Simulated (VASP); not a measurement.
# MgS (Imm2) in VASP: single point with PBEsol

Aim: the single point of MgS with PBEsol.

All numbers are computed with VASP 6.6.1; they aren't measurements. Logs are shortened: lines on timing, memory, paths and dates and some standing lists are left out, and cuts for length are marked.

**1. The cell of the first run**

It takes space group Imm2 (No. 44, orthorhombic). Conventional cell: a = 3.941 Å, b = 4.058 Å, c = 5.738 Å, α = 90.00°, β = 90.00°, γ = 90.00°. Within 3.2 Å of Mg (site symmetry mm2) lie 4 S at 2.46 to 2.47 Å. S (site symmetry mm2) has 4 Mg at 2.46 to 2.47 Å within 3.2 Å.

**2. Single point, PBEsol**

The input, INCAR:

```
SYSTEM = MgS
PREC = Accurate ; ENCUT = 600
EDIFF = 1E-6 ; ISMEAR = 0
SIGMA = 0.02 ; LREAL = .False.
LASPH = .True. ; NELM = 120
ALGO = Normal ; ISIF = 2
LWAVE = .False. ; LCHARG = .False.
GGA = PS ; NBANDS = 16
GGA_COMPAT = .False.
```

The input, KPOINTS:

```
Automatic mesh
0
Gamma
  6 4 6
  0 0 0
```

The input, POSCAR:

```
MgS
1.0
    4.0576180944      0.0000000000      0.0000000000
    0.0000000000      5.7383385431      0.0000000000
    0.0000000000      0.0000000000      3.9414969583
Mg S
2 2
Direct
    0.0000000000      0.0026592497      0.0000000000
    0.5000000000      0.5026592497      0.5000000000
    0.5000000000      0.2473407503      0.0000000000
    0.0000000000      0.7473407503      0.5000000000
```

Potentials or basis: VASP PAW PBE potentials, release 64 (Mg, S).

The run is started by

```
$ cat potpaw_PBE.64/Mg/POTCAR potpaw_PBE.64/S/POTCAR > POTCAR
$ mpirun -np 1 vasp_std > vasp.out
```

OUTCAR:

```text
SYSTEM = MgS
   PREC = Accurate
   ENCUT = 600
   EDIFF = 1E-6
   ISMEAR = 0
   LREAL = .False.
   LASPH = .True.
   NELM = 120
   ISIF = 2
   GGA = PS

 ion  position               nearest neighbor table
   1  0.000  0.003  0.000-   4 2.46   4 2.46   3 2.47   3 2.47
   2  0.500  0.503  0.500-   3 2.46   3 2.46   4 2.47   4 2.47
   3  0.500  0.247  0.000-   2 2.46   2 2.46   1 2.47   1 2.47
   4  0.000  0.747  0.500-   1 2.46   1 2.46   2 2.47   2 2.47

  LATTYP: Found a simple orthorhombic cell.
 ALAT       =     3.9414969583
 B/A-ratio  =     1.0294611761
 C/A-ratio  =     1.4558779580

  Lattice vectors:

 A1 = (   0.0000000000,   0.0000000000,   3.9414969583)
 A2 = (   4.0576180944,   0.0000000000,   0.0000000000)
 A3 = (   0.0000000000,   5.7383385431,   0.0000000000)

Analysis of symmetry for initial positions (statically):
=====================================================================
 Subroutine PRICEL returns following result:

  LATTYP: Found a body centered orthorhombic cell.
 ALAT       =     3.9414969583
 B/A-ratio  =     1.0294611761
 C/A-ratio  =     1.4558779580

  Lattice vectors:

 A1 = (  -2.0288090472,  -2.8691692716,  -1.9707484792)
 A2 = (   2.0288090472,  -2.8691692715,   1.9707484792)
 A3 = (  -2.0288090472,   2.8691692715,   1.9707484792)

   2 primitive cells build up your supercell.

 Routine SETGRP: Setting up the symmetry group for a
 simple orthorhombic supercell.

 Subroutine GETGRP returns: Found  4 space group operations
 (whereof  4 operations were pure point group operations)
 out of a pool of  8 trial point group operations.

The static configuration has the point symmetry C_2v.

Analysis of symmetry for dynamics (positions and initial velocities):
=====================================================================
 Subroutine PRICEL returns following result:

  LATTYP: Found a body centered orthorhombic cell.
 ALAT       =     3.9414969583
 B/A-ratio  =     1.0294611761
 C/A-ratio  =     1.4558779580

  Lattice vectors:

 A1 = (  -2.0288090472,  -2.8691692716,  -1.9707484792)
 A2 = (   2.0288090472,  -2.8691692715,   1.9707484792)
 A3 = (  -2.0288090472,   2.8691692715,   1.9707484792)

   2 primitive cells build up your supercell.

 Routine SETGRP: Setting up the symmetry group for a
 simple orthorhombic supercell.

 Subroutine GETGRP returns: Found  4 space group operations
 (whereof  4 operations were pure point group operations)
 out of a pool of  8 trial point group operations.

The dynamic configuration has the point symmetry C_2v.

 Subroutine INISYM returns: Found  4 space group operations
 (whereof  4 operations are pure point group operations),
 and found     2 'primitive' translations

----------------------------------------------------------------------------------------

                                     Primitive cell

  volume of cell :      45.8869

  direct lattice vectors                    reciprocal lattice vectors
    -2.028809047 -2.869169272 -1.970748479    -0.246450005 -0.174266470  0.000000000
     2.028809047 -2.869169272  1.970748479     0.000000000 -0.174266470  0.253710712
    -2.028809047  2.869169272  1.970748479    -0.246450005  0.000000000  0.253710712

  length of vectors
     4.028901591  4.028901591  4.028901591     0.301838380  0.307795269  0.353704298

  position of ions in fractional coordinates (direct lattice)
     0.997340750  0.997340750  0.000000000
     0.252659250  0.752659250  0.500000000

  ion indices of the primitive-cell ions
   primitive index   ion index
                 1           1
                 2           3

----------------------------------------------------------------------------------------

 KPOINTS: Automatic mesh

Automatic generation of k-mesh.
 Grid dimensions read from file:
 generate k-points for:    6    4    6

 Generating k-lattice:

  Cartesian coordinates                     Fractional coordinates (reciprocal lattice)
     0.041075001  0.000000000  0.000000000     0.166666667  0.000000000  0.000000000
     0.000000000  0.043566617  0.000000000     0.000000000  0.250000000  0.000000000
     0.000000000  0.000000000  0.042285119     0.000000000  0.000000000  0.166666667

  Length of vectors
     0.041075001  0.043566617  0.042285119

  Shift w.r.t. Gamma in fractional coordinates (k-lattice)
     0.000000000  0.000000000  0.000000000

 Subroutine IBZKPT returns following result:
 ===========================================

 Found     48 irreducible k-points:

 Following reciprocal coordinates:
            Coordinates               Weight
  0.000000  0.000000  0.000000      1.000000
  0.166667  0.000000  0.000000      2.000000
  0.333333  0.000000  0.000000      2.000000
  0.500000  0.000000  0.000000      1.000000
  0.000000  0.250000  0.000000      2.000000
  0.166667  0.250000  0.000000      4.000000
[... 16 lines left out ...]
  0.333333  0.500000  0.166667      4.000000
  0.500000  0.500000  0.166667      2.000000
 [... further k-points ...]
   k-points           NKPTS =     48   k-points in BZ     NKDIM =     48   number of bands    NBANDS=     16
   number of dos      NEDOS =    301   number of ions     NIONS =      4
   total plane-waves  NPLWV =  49152
   dimension x,y,z NGX =    32 NGY =   48 NGZ =   32
   dimension x,y,z NGXF=    64 NGYF=   96 NGZF=   64
   ions per type =               2   2
   NGX,Y,Z   is equivalent  to a cutoff of  13.11, 13.91, 13.50 a.u.
   NGXF,Y,Z  is equivalent  to a cutoff of  26.22, 27.81, 26.99 a.u.
 SYSTEM =  MgS
   PREC   = accura    normal or accurate (medium, high low for compatibility)
   ISTART =      0    job   : 0-new  1-cont  2-samecut
   ICHARG =      2    charge: 1-file 2-atom 10-const
   ISPIN  =      1    spin polarized calculation?
   LNONCOLLINEAR =      F non collinear calculations
   LSORBIT =      F    spin-orbit coupling
   LASPH  =      T    aspherical Exc in radial PAW
   ENCUT  =  600.0 eV  44.10 Ry    6.64 a.u.   8.10 11.46  7.87*2*pi/ulx,y,z
   NELM   =    120;   NELMIN=  2; NELMDL= -5     # of ELM steps
   EDIFF  = 0.1E-05   stopping-criterion for ELM
   LREAL  =      F    real-space projection
   EDIFFG = 0.1E-04   stopping-criterion for IOM
   NSW    =      0    number of steps for IOM
   IBRION =     -1    ionic relax: 0-MD 1-quasi-New 2-CG
   NFREE  =      0    steps in history (QN), initial steepest desc. (CG)
   ISIF   =      2    stress and relaxation
   ISYM   =      2    0-nonsym 1-usesym 2-fastsym
   POTIM  = 0.5000    time-step for ionic-motion
   TEBEG  =    0.0;   TEEND  =   0.0 temperature during run
   PSTRESS=    0.0 pullay stress
   NELECT =      16.0000    total number of electrons
   NUPDOWN=      -1.0000    fix difference up-down
   EMIN   =  10.00;   EMAX   =-10.00  energy-range for DOS
   EFERMI =   0.00;   METHOD = LEGACY
   ISMEAR =     0;   SIGMA  =   0.02  broadening in eV -4-tet -1-fermi 0-gaus
   EFERMI_NEDOS =   21; number of points for ismear=-14 and -15
   IALGO  =     38    algorithm
   IMIX   =      4    mixing-type and parameters
     AMIX     =   0.40;   BMIX     =  1.00
     AMIX_MAG =   1.60;   BMIX_MAG =  1.00
  volume/ion in A,a.u.               =      22.94       154.83
  Fermi-wavevector in a.u.,A,eV,Ry     =   0.914553  1.728254 11.379999  0.836406
  Thomas-Fermi vector in A             =   2.039192
   LORBIT       =      0    0 simple, 1 ext, 2 COOP (PROOUT), +10 PAW based schemes
   GGA     = PS    functional components
   LHFCALC =     F    Hartree Fock is set to
   AEXX    =    0.0000 exact exchange contribution
   IVDW    =     0    specifies the selected vdW correction
   LEPSILON=     F    determine dielectric tensor
   LRPA    =     F    only Hartree local field effects (RPA)
 non-spin polarized calculation
 Gauss-broadening in eV      SIGMA  =   0.02
  energy-cutoff  :      600.00
  volume of cell :       91.77
 maximum number of plane-waves:      3092
   NGX = 17   NGY = 23   NGZ = 15

 number of electron      16.0000000 magnetization

 Free energy of the ion-electron system (eV)
  ---------------------------------------------------
  ext. energy  EPLUGINS =         0.00000000
  ---------------------------------------------------
  free energy    TOTEN  =       -17.82285715 eV

  energy without entropy =      -17.82285715  energy(sigma->0) =      -17.82285715

 E-fermi :   1.1198     XC(G=0):  -8.5342

 val. band max:        1.0361631371   @ k =   0.0000   0.0000   0.0000
 cond. band min:       4.1650466628   @ k =   0.0000   0.0000   0.0000
 fundamental gap:      3.1288835257
 Fermi energy:         1.1197657774

 k-point     1 :       0.0000    0.0000    0.0000
  band No.  band energies     occupation
      1     -10.2981      2.00000
      2      -9.4196      2.00000
      3      -1.9318      2.00000
      4      -0.1784      2.00000
      5       0.0723      2.00000
      6       0.8638      2.00000
[... 8 lines left out ...]
     15      11.5676      0.00000
     16      11.7411      0.00000

 k-point     2 :       0.1667    0.0000    0.0000
  band No.  band energies     occupation
      1     -10.1992      2.00000
      2      -9.4222      2.00000
      3      -1.7755      2.00000
      4      -0.6518      2.00000
      5       0.1393      2.00000
      6       0.1676      2.00000
[... 8 lines left out ...]
     15      10.9292      0.00000
     16      10.9767      0.00000

 k-point     3 :       0.3333    0.0000    0.0000
  band No.  band energies     occupation
      1      -9.9460      2.00000
      2      -9.4770      2.00000
      3      -1.5217      2.00000
      4      -1.1031      2.00000
      5      -0.9268      2.00000
      6       0.1933      2.00000
[... 8 lines left out ...]
     15       9.6616      0.00000
     16      10.3164      0.00000
[... 362 lines left out ...]
 k-point    23 :       0.3333    0.5000    0.1667
  band No.  band energies     occupation
      1      -9.6460      2.00000
      2      -9.6460      2.00000
      3      -1.7868      2.00000
      4      -1.7868      2.00000
      5      -0.0663      2.00000
      6      -0.0663      2.00000
[... 8 lines left out ...]
     15       9.2140      0.00000
     16       9.2140      0.00000

 k-point    24 :       0.5000    0.5000    0.1667
  band No.  band energies     occupation
      1      -9.5825      2.00000
      2      -9.5825      2.00000
      3      -2.0677      2.00000
      4      -2.0677      2.00000
      5       0.1433      2.00000
      6       0.1433      2.00000
[... 8 lines left out ...]
     15       9.7333      0.00000
     16       9.7333      0.00000

 [... further k-points ...]

------------------------ aborting loop because EDIFF is reached ----------------------------------------

  FORCE on cell =-STRESS in cart. coord.  units (eV):
  Direction    XX          YY          ZZ          XY          YZ          ZX
  --------------------------------------------------------------------------------------
  -------------------------------------------------------------------------------------
  Total       -1.0029213     -0.7190407     -0.0359166      0.0000000      0.0000000      0.0000000
  in kB      -17.5089013    -12.5529414     -0.6270292      0.0000000      0.0000000      0.0000000
  external PRESSURE =     -10.2296240 kB  Pullay stress =       0.0000000 kB

 VOLUME and BASIS-vectors are now :
 -----------------------------------------------------------------------------
  energy-cutoff  :      600.00
  volume of cell :       91.77
      direct lattice vectors                 reciprocal lattice vectors
     4.057618094  0.000000000  0.000000000     0.246450005  0.000000000  0.000000000
     0.000000000  5.738338543  0.000000000     0.000000000  0.174266470  0.000000000
     0.000000000  0.000000000  3.941496958     0.000000000  0.000000000  0.253710712

 POSITION                                       TOTAL-FORCE (eV/Angst)
 -----------------------------------------------------------------------------------
      0.00000      0.01526      0.00000         0.000000     -0.000556     -0.000000
      2.02881      2.88443      1.97075         0.000000     -0.000556     -0.000000
      2.02881      1.41932      0.00000        -0.000000      0.000556      0.000000
      0.00000      4.28849      1.97075         0.000000      0.000556      0.000000
 -----------------------------------------------------------------------------------
    total drift:                                0.000000      0.000153      0.000001

  FREE ENERGIE OF THE ION-ELECTRON SYSTEM (eV)
  ---------------------------------------------------
  free  energy   TOTEN  =       -17.8228571540 eV

  energy  without entropy=      -17.8228571540  energy(sigma->0) =      -17.82285715
```

Wall time 85 s (1 thread of Intel Xeon (Emerald Rapids), shared host); peak memory 0.26 GiB.

What came out:

* Free energy: -17.8229 eV
* Pressure: -1.0 GPa
* Band gap on the k mesh: 3.13 eV

Caveat: the PAW data sets were made with another functional, which shifts forces and pressure a little.
